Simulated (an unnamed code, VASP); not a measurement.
# Cd3Te2 in VASP and in the unnamed code

```
CELL_PARAMETERS angstrom
2.15000 1.24130 8.40000
-2.15000 1.24130 8.40000
0.00000 -2.48261 8.40000
ATOMIC_POSITIONS crystal
Cd 0.79000 0.79000 0.79000
Cd 0.21000 0.21000 0.21000
Cd 0.00000 0.00000 0.00000
Te 0.40000 0.40000 0.40000
Te 0.60000 0.60000 0.60000
```

Alike in both runs: task relaxation of cell and atoms; functional PBE; k mesh 4 × 4 × 4; occupations gaussian, width 0.2 eV; no spin polarisation.

|  | VASP | unnamed code |
| --- | --- | --- |
| version | VASP 6.6.1 | unnamed code |
| potentials or method | VASP PAW PBE potentials, release 64 (Cd, Te) | scalar-relativistic, plane waves, PAW |
| plane-wave cutoff (eV) | 600 | 420 |
| valence electrons in the cell | 48 | 92 |

```csv
,VASP,unnamed code,unnamed code less VASP
"gap on the k mesh at the Fermi level, each at its own relaxed structure (eV)",none,none,-
relaxed volume (Å³/atom),29.20,29.14,-0.057
relaxed length of the cell vector where the two differ most in proportion (Å),9.233,9.108,-0.1248
```

A gap of «none» marks a metal or a gap that the smearing closes. VASP's potentials hold 48 valence electrons a cell and the unnamed code's 92, so a difference there can come from the potentials and not from the codes.

The k mesh is coarse, so the values compare programs but aren't converged. Neither program's run includes spin-orbit coupling.

Cost of the runs:

- unnamed code: 26 s of wall time on 1 thread of an Arm Neoverse V2, started by `dft run input.yaml --threads 1 --pin off --max-ram 2560MiB --backend cpu --events-out ev --progress --plain --runs-dir out`.

Each run was timed once on a host shared with other jobs, which can slow it. The unnamed code's time covers its whole relaxation, of 4 steps. The unnamed code was a development build.
